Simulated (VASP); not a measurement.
# GaP (Imm2) in VASP: single point with HSE06

Aim: the single point of GaP with HSE06.

Everything below comes from runs of VASP 6.6.1. Logs are shortened: lines on timing, memory, paths and dates and some standing lists are left out, and cuts for length are marked.

## Step 1: The cell of the first run

Symmetry: Imm2, No. 44, orthorhombic system. Conventional cell: a = 3.826 Å, b = 3.884 Å, c = 5.493 Å, α = 90.00°, β = 90.00°, γ = 90.00°. Within 3.1 Å of Ga (site symmetry mm2) lie 4 P at 2.36 to 2.37 Å. Within 3.1 Å of P (site symmetry mm2) lie 4 Ga at 2.36 to 2.37 Å.

## Step 2: Single point, HSE06

The input, POSCAR:

```
GaP
1.0
   -0.0205754061      2.7260561090      2.7466315152
    2.7260561090     -0.0205754061      2.7466315152
    2.7054807029      2.7054807029      0.0000000000
Ga P
1 1
Direct
   -0.0010095043     -0.0010095043      0.0010095043
    0.2510095043      0.2510095043      0.2489904957
```

The input, INCAR.step1:

```
ALGO = Normal ; EDIFF = 1E-5
ENCUT = 400 ; GGA = PE
GGA_COMPAT = False ; ISIF = 2
ISMEAR = 0 ; LASPH = True
LCHARG = False ; LREAL = False
LWAVE = True ; NBANDS = 16
NELM = 120 ; PREC = Accurate
SIGMA = 0.01
```

The input, INCAR.step2:

```
ALGO = Normal ; EDIFF = 1E-6
ENCUT = 400 ; GGA = PE
GGA_COMPAT = False ; HFSCREEN = 0.2079
ISIF = 2 ; ISMEAR = 0
ISTART = 1 ; LASPH = True
LCHARG = False ; LHFCALC = True
LREAL = False ; LWAVE = False
NBANDS = 16 ; NELM = 120
PREC = Accurate ; PRECFOCK = Normal
SIGMA = 0.01
```

The input, KPOINTS:

```
k-points
0
Gamma
  6 6 6
```

Potentials or basis: VASP PAW PBE potentials, release 64 (Ga_d, P).

Command:

```
cat potpaw_PBE.64/Ga_d/POTCAR potpaw_PBE.64/P/POTCAR > POTCAR
cp INCAR.step1 INCAR
mpirun -np 1 vasp_std > vasp.out
cp INCAR.step2 INCAR
mpirun -np 1 vasp_std > vasp.out
```

OUTCAR:

```text
EDIFF = 1E-6
   ENCUT = 400
   GGA = PE
   HFSCREEN = 0.2079
   ISIF = 2
   ISMEAR = 0
   ISTART = 1
   LASPH = True
   LHFCALC = True
   LREAL = False
   NELM = 120
   PREC = Accurate
   PRECFOCK = Normal

 ion  position               nearest neighbor table
   1  0.999  0.999  0.001-   2 2.36   2 2.36   2 2.37   2 2.37
   2  0.251  0.251  0.249-   1 2.36   1 2.36   1 2.37   1 2.37

  LATTYP: Found a body centered orthorhombic cell.
 ALAT       =     3.8261275028
 B/A-ratio  =     1.0152101666
 C/A-ratio  =     1.4357239863

  Lattice vectors:

 A1 = (   0.0205754061,  -2.7260561090,  -2.7466315152)
 A2 = (  -0.0205754061,   2.7260561090,  -2.7466315152)
 A3 = (   2.7260561090,  -0.0205754061,   2.7466315152)

Analysis of symmetry for initial positions (statically):
=====================================================================
 Subroutine PRICEL returns:
 Original cell was already a primitive cell.

 Routine SETGRP: Setting up the symmetry group for a
 body centered orthorhombic supercell.

 Subroutine GETGRP returns: Found  4 space group operations
 (whereof  4 operations were pure point group operations)
 out of a pool of  8 trial point group operations.

The static configuration has the point symmetry C_2v.

Analysis of symmetry for dynamics (positions and initial velocities):
=====================================================================
 Subroutine PRICEL returns:
 Original cell was already a primitive cell.

 Routine SETGRP: Setting up the symmetry group for a
 body centered orthorhombic supercell.

 Subroutine GETGRP returns: Found  4 space group operations
 (whereof  4 operations were pure point group operations)
 out of a pool of  8 trial point group operations.

The dynamic configuration has the point symmetry C_2v.

 Subroutine INISYM returns: Found  4 space group operations
 (whereof  4 operations are pure point group operations),
 and found     1 'primitive' translations

----------------------------------------------------------------------------------------

                                     Primitive cell

  volume of cell :      40.8202

  direct lattice vectors                    reciprocal lattice vectors
    -0.020575406  2.726056109  2.746631515    -0.182041165  0.182041165  0.182041165
     2.726056109 -0.020575406  2.746631515     0.182041165 -0.182041165  0.182041165
     2.705480703  2.705480703  0.000000000     0.184810041  0.184810041 -0.182041165

  length of vectors
     3.869856578  3.869856578  3.826127503     0.315304546  0.315304546  0.318509793

  position of ions in fractional coordinates (direct lattice)
     0.998990496  0.998990496  0.001009504
     0.251009504  0.251009504  0.248990496

  ion indices of the primitive-cell ions
   primitive index   ion index
                 1           1
                 2           2

----------------------------------------------------------------------------------------

 KPOINTS: k-points

Automatic generation of k-mesh.
 Grid dimensions read from file:
 generate k-points for:    6    6    6

 Generating k-lattice:

  Cartesian coordinates                     Fractional coordinates (reciprocal lattice)
    -0.030340194  0.030340194  0.030340194     0.166666667  0.000000000  0.000000000
     0.030340194 -0.030340194  0.030340194     0.000000000  0.166666667  0.000000000
     0.030801674  0.030801674 -0.030340194    -0.000000000 -0.000000000  0.166666667

  Length of vectors
     0.052550758  0.052550758  0.053084966

  Shift w.r.t. Gamma in fractional coordinates (k-lattice)
     0.000000000  0.000000000  0.000000000

 Subroutine IBZKPT returns following result:
 ===========================================

 Found     46 irreducible k-points:

 Following reciprocal coordinates:
            Coordinates               Weight
  0.000000  0.000000  0.000000      1.000000
  0.166667  0.000000  0.000000      4.000000
  0.333333  0.000000  0.000000      4.000000
  0.500000 -0.000000  0.000000      2.000000
  0.166667  0.166667  0.000000      2.000000
  0.333333  0.166667  0.000000      4.000000
[... 16 lines left out ...]
 -0.166667  0.333333  0.166667      4.000000
  0.500000  0.500000  0.166667      4.000000
 [... further k-points ...]
   k-points           NKPTS =     46   k-points in BZ     NKDIM =    216   number of bands    NBANDS=     16
   number of dos      NEDOS =    301   number of ions     NIONS =      2
   total plane-waves  NPLWV =  21952
   dimension x,y,z NGX =    28 NGY =   28 NGZ =   28
   dimension x,y,z NGXF=    56 NGYF=   56 NGZF=   56
   ions per type =               1   1
   NGX,Y,Z   is equivalent  to a cutoff of  12.03, 12.03, 12.17 a.u.
   NGXF,Y,Z  is equivalent  to a cutoff of  24.06, 24.06, 24.33 a.u.
 SYSTEM =  unknown system
   PREC   = accura    normal or accurate (medium, high low for compatibility)
   ISTART =      1    job   : 0-new  1-cont  2-samecut
   ICHARG =      0    charge: 1-file 2-atom 10-const
   ISPIN  =      1    spin polarized calculation?
   LNONCOLLINEAR =      F non collinear calculations
   LSORBIT =      F    spin-orbit coupling
   LASPH  =      T    aspherical Exc in radial PAW
   ENCUT  =  400.0 eV  29.40 Ry    5.42 a.u.   6.31  6.31  6.24*2*pi/ulx,y,z
   NELM   =    120;   NELMIN=  2; NELMDL=  0     # of ELM steps
   EDIFF  = 0.1E-05   stopping-criterion for ELM
   LREAL  =      F    real-space projection
   EDIFFG = 0.1E-04   stopping-criterion for IOM
   NSW    =      0    number of steps for IOM
   IBRION =     -1    ionic relax: 0-MD 1-quasi-New 2-CG
   NFREE  =      0    steps in history (QN), initial steepest desc. (CG)
   ISIF   =      2    stress and relaxation
   ISYM   =      3    0-nonsym 1-usesym 2-fastsym
   POTIM  = 0.5000    time-step for ionic-motion
   TEBEG  =    0.0;   TEEND  =   0.0 temperature during run
   PSTRESS=    0.0 pullay stress
   NELECT =      18.0000    total number of electrons
   NUPDOWN=      -1.0000    fix difference up-down
   EMIN   =  10.00;   EMAX   =-10.00  energy-range for DOS
   EFERMI =   0.00;   METHOD = LEGACY
   ISMEAR =     0;   SIGMA  =   0.01  broadening in eV -4-tet -1-fermi 0-gaus
   EFERMI_NEDOS =   21; number of points for ismear=-14 and -15
   IALGO  =     38    algorithm
   IMIX   =      1    mixing-type and parameters
     AMIX     =   0.40;   BMIX     =  1.00
     AMIX_MAG =   1.60;   BMIX_MAG =  1.00
  volume/ion in A,a.u.               =      20.41       137.73
  Fermi-wavevector in a.u.,A,eV,Ry     =   1.246065  2.354721 21.125456  1.552677
  Thomas-Fermi vector in A             =   2.380259
   LORBIT       =      0    0 simple, 1 ext, 2 COOP (PROOUT), +10 PAW based schemes
   GGA     = PE    functional components
   LHFCALC =     T    Hartree Fock is set to
   PRECFOCK=normal    Normal, Fast or Accurate (Low or Medium for compatibility)
   ENCUT4O =  -1.0   cutoff for four orbital integrals eV
   NKREDX  =     1    reduce k-point grid by
   NKREDY  =     1    reduce k-point grid by
   NKREDZ  =     1    reduce k-point grid by
   AEXX    =    0.2500 exact exchange contribution
   HFSCREEN=    0.2079 screening length (either q_TF or 0.3 A-1)
   HFSCREENC=   0.2079 screening length for correlation (either q_TF or 0.3 A-1)
   ENCUTFOCK=  -1.0 apply spherical cutoff to Coloumb kernel
   IVDW    =     0    specifies the selected vdW correction
   LEPSILON=     F    determine dielectric tensor
   LRPA    =     F    only Hartree local field effects (RPA)
 non-spin polarized calculation
 Gauss-broadening in eV      SIGMA  =   0.01
  energy-cutoff  :      400.00
  volume of cell :       40.82
 maximum number of plane-waves:       754
 NGX is ok and might be reduce to    28
  NGX = 20; NGY = 20; NGZ = 20

 number of electron      18.0000013 magnetization

 Free energy of the ion-electron system (eV)
  ---------------------------------------------------
  ext. energy  EPLUGINS =         0.00000000
  ---------------------------------------------------
  free energy    TOTEN  =       -10.77484567 eV

  energy without entropy =      -10.77484567  energy(sigma->0) =      -10.77484567

 E-fermi :   4.3410     XC(G=0):  -8.1270

 val. band max:        4.2079555618   @ k =   0.0000   0.0000   0.0000
 cond. band min:       6.4235901897   @ k =   0.5000  -0.0000   0.5000
 fundamental gap:      2.2156346279
 Fermi energy:         4.3410091839

 k-point     1 :       0.0000    0.0000    0.0000
  band No.  band energies     occupation
      1     -12.9127      2.00000
      2     -12.9110      2.00000
      3     -12.9097      2.00000
      4     -12.8132      2.00000
      5     -12.8117      2.00000
      6      -9.5821      2.00000
[... 8 lines left out ...]
     15      14.9460      0.00000
     16      15.0951      0.00000

 k-point     2 :       0.1667    0.0000    0.0000
  band No.  band energies     occupation
      1     -12.9249      2.00000
      2     -12.9048      2.00000
      3     -12.9042      2.00000
      4     -12.8132      2.00000
      5     -12.8118      2.00000
      6      -9.2092      2.00000
[... 8 lines left out ...]
     15      14.2280      0.00000
     16      15.2377      0.00000

 k-point     3 :       0.3333    0.0000    0.0000
  band No.  band energies     occupation
      1     -12.9514      2.00000
      2     -12.8935      2.00000
      3     -12.8929      2.00000
      4     -12.8109      2.00000
      5     -12.8096      2.00000
      6      -8.2124      2.00000
[... 8 lines left out ...]
     15      14.8710      0.00000
     16      14.9593      0.00000

 k-point     4 :       0.5000   -0.0000    0.0000
  band No.  band energies     occupation
      1     -12.9642      2.00000
      2     -12.8891      2.00000
      3     -12.8887      2.00000
      4     -12.8082      2.00000
      5     -12.8070      2.00000
      6      -7.4185      2.00000
[... 8 lines left out ...]
     15      16.9959      0.00000
     16      17.1378      0.00000
[... 324 lines left out ...]
 k-point    22 :      -0.3333    0.3333    0.1667
  band No.  band energies     occupation
      1     -12.9769      2.00000
      2     -12.8801      2.00000
      3     -12.8643      2.00000
      4     -12.8219      2.00000
      5     -12.8068      2.00000
      6      -6.6985      2.00000
[... 8 lines left out ...]
     15      17.8834      0.00000
     16      18.2354      0.00000

 k-point    23 :      -0.1667    0.3333    0.1667
  band No.  band energies     occupation
      1     -12.9722      2.00000
      2     -12.8809      2.00000
      3     -12.8706      2.00000
      4     -12.8252      2.00000
      5     -12.8035      2.00000
      6      -7.3820      2.00000
[... 8 lines left out ...]
     15      17.1182      0.00000
     16      18.6453      0.00000

 k-point    24 :       0.5000    0.5000    0.1667
  band No.  band energies     occupation
      1     -12.9897      2.00000
      2     -12.8669      2.00000
      3     -12.8590      2.00000
      4     -12.8322      2.00000
      5     -12.8001      2.00000
      6      -6.7835      2.00000
[... 8 lines left out ...]
     15      17.3311      0.00000
     16      18.7164      0.00000

 [... further k-points ...]

------------------------ aborting loop because EDIFF is reached ----------------------------------------

  FORCE on cell =-STRESS in cart. coord.  units (eV):
  Direction    XX          YY          ZZ          XY          YZ          ZX
  --------------------------------------------------------------------------------------
  -------------------------------------------------------------------------------------
  Total       -0.0491895     -0.0491895     -0.2114452      0.2765083      0.0000000      0.0000000
  in kB       -1.9306696     -1.9306696     -8.2991409     10.8528426      0.0000000      0.0000000
  external PRESSURE =      -4.0534934 kB  Pullay stress =       0.0000000 kB

 VOLUME and BASIS-vectors are now :
 -----------------------------------------------------------------------------
  energy-cutoff  :      400.00
  volume of cell :       40.82
      direct lattice vectors                 reciprocal lattice vectors
    -0.020575406  2.726056109  2.746631515    -0.182041165  0.182041165  0.182041165
     2.726056109 -0.020575406  2.746631515     0.182041165 -0.182041165  0.182041165
     2.705480703  2.705480703  0.000000000     0.184810041  0.184810041 -0.182041165

 POSITION                                       TOTAL-FORCE (eV/Angst)
 -----------------------------------------------------------------------------------
      2.70548      2.70548      5.48772        -0.000000     -0.000000      0.003368
      1.35274      1.35274      1.37886         0.000000      0.000000     -0.003368
 -----------------------------------------------------------------------------------
    total drift:                                0.000003      0.000003      0.000066

  FREE ENERGIE OF THE ION-ELECTRON SYSTEM (eV)
  ---------------------------------------------------
  free  energy   TOTEN  =       -10.7748456682 eV

  energy  without entropy=      -10.7748456682  energy(sigma->0) =      -10.77484567
```

It took 2.8 h on 1 thread of Intel Xeon 8259CL, shared host; peak memory 0.29 GiB.

What came out:

```yaml
Free_energy: -10.7748 eV
Pressure: -0.4 GPa
Largest_force: 0.003 eV/Å
Band_gap_on_the_k_mesh: 2.22 eV (least direct gap 2.63 eV)
```

Forces on the atoms (eV/Å):
```
Ga   0.000  0.000  0.003
P    0.000  0.000 -0.003
```

Stress tensor (GPa, compression positive):
```
-0.19  1.09  0.00
 1.09 -0.19  0.00
 0.00  0.00 -0.83
```

Levels at points of the mesh, in eV from the valence-band top:
```tsv
k point	band 6	band 7	band 8	band 9	band 10	band 11	band 12	band 13
(0.00, 0.00, 0.00)	-13.79	-0.12	-0.11	0.00	2.63	4.60	4.72	4.79
(0.50, 0.00, 0.00)	-11.63	-7.27	-1.29	-1.18	2.48	5.53	5.64	9.20
(0.50, 0.50, 0.00)	-10.65	-7.40	-3.03	-2.84	2.22	2.60	11.89	11.96
(0.00, 0.00, 0.50)	-11.55	-7.24	-1.32	-1.30	2.32	5.50	5.51	9.12
(0.50, 0.00, 0.50)	-10.61	-7.34	-2.99	-2.98	2.22	2.47	11.87	11.90
```

Caveat: the PAW data sets were made with another functional, which shifts forces and pressure a little. A k mesh can miss the band edges.
